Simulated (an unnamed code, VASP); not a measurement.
**ZnS in VASP and in the unnamed code**

File POSCAR:

```
ZnS
1.0
    3.8054508206      0.0000000000      0.0000000000
   -1.9027254103      3.2956170835      0.0000000000
    0.0000000000      0.0000000000      6.2439930788
Zn S
2 2
Direct
    0.3333333333      0.6666666667      0.0003381272
    0.6666666667      0.3333333333      0.5003381272
    0.3333333333      0.6666666667      0.3746618728
    0.6666666667      0.3333333333      0.8746618728
```

The input INCAR.step1:

```
SYSTEM = ZnS
  ALGO = Normal
  EDIFF = 1E-5
  ENCUT = 520
  GGA = PE
  ISIF = 2
  ISMEAR = 0
  LASPH = .TRUE.
  LCHARG = .FALSE.
  LREAL = .FALSE.
  LWAVE = .TRUE.
  NBANDS = 26
  NELM = 60
  PREC = Accurate
  SIGMA = 0.01
```

The input INCAR.step2:

```
SYSTEM = ZnS
  AEXX = 1.0
  AGGAC = 1.0
  ALDAC = 1.0
  ALGO = Normal
  EDIFF = 1E-7
  ENCUT = 520
  GGA = PE
  HFSCREEN = 0.1
  ISIF = 2
  ISMEAR = 0
  ISTART = 1
  LASPH = .TRUE.
  LCHARG = .FALSE.
  LHFCALC = .TRUE.
  LREAL = .FALSE.
  LWAVE = .FALSE.
  NBANDS = 26
  NELM = 60
  PREC = Accurate
  PRECFOCK = Normal
  SIGMA = 0.01
```

The input KPOINTS:

```
k-points
0
G
  6 6 2
  0 0 0
```

Input for the unnamed code:

```yaml
crystal:
  lattice:
    - [3.8054508206, 0.0, 0.0]
    - [-1.9027254103, 3.2956170835, 0.0]
    - [0.0, 0.0, 6.2439930788]
  atoms:
    - { symbol: Zn, position: [0.3333333333, 0.6666666667, 0.0003381272] }
    - { symbol: Zn, position: [0.6666666667, 0.3333333333, 0.5003381272] }
    - { symbol: S, position: [0.3333333333, 0.6666666667, 0.3746618728] }
    - { symbol: S, position: [0.6666666667, 0.3333333333, 0.8746618728] }
kpoints:
  mp_grid: { grid: [6, 6, 2] }
hamiltonian:
  xc: { exchange: pbe, correlation: pbe, exx: { coeff: 1.0, omega: 0.1 } }
scf:
  occupations: { method: fixed }
  n_extra_bands: 5
output:
  forces: true
  stress: true
  eigenvalues: true
```

Alike in both runs: task single point; functional PBE-based screened hybrid with a share of 1.0 of exact exchange and HFSCREEN = 0.1; k mesh 6 × 6 × 2; no spin polarisation.

```csv
,VASP,unnamed code
version,VASP 6.6.1,unnamed code
potentials or method,"VASP PAW PBE potentials, release 64 (Zn, S)",plane waves
plane-wave cutoff (eV),520,420
occupations,"gaussian, width 0.01 eV",fixed
valence electrons in the cell,36,36
```

VASP gave:

```
gap on the k mesh at the Fermi level (eV)                     : 8.76
pressure (GPa)                                                : -0.2
traceless stress, the component that is largest in VASP (GPa) : -0.47
rms of the force components (eV/Å)                            : 0.010
```

**Question.** Which values does the unnamed code return?

**Answer.** gap on the k mesh at the Fermi level (eV): 8.80; pressure (GPa): 0.3; traceless stress, the component that is largest in VASP (GPa): -0.34; rms of the force components (eV/Å): 0.012.

VASP's potentials were made for PBE, not for PBE-based screened hybrid. Atom by atom the forces differ by 0.001 eV/Å (rms over components). The unnamed code's warnings: stress exchange threshold loose, stress scf threshold loose.

The k mesh is coarse, so the values compare programs but aren't converged.

Time and hardware:

|  | VASP | unnamed code |
| --- | --- | --- |
| wall time | not given | 42 s |
| run on | 1 core | 4 threads |
| processor | AMD EPYC 7R13 (Zen 3) | Arm Neoverse N1 |
| launch command | `mpirun -np 1 vasp_std > vasp.out` | `dft run input.yaml --threads 4 --pin off --max-ram 3686MiB --backend cpu --events-out ev --progress --plain --runs-dir out` |

Each time is that of a single run on a host shared with other jobs, which can slow it. A run may also have computed things that aren't shown. The unnamed code was a development build.
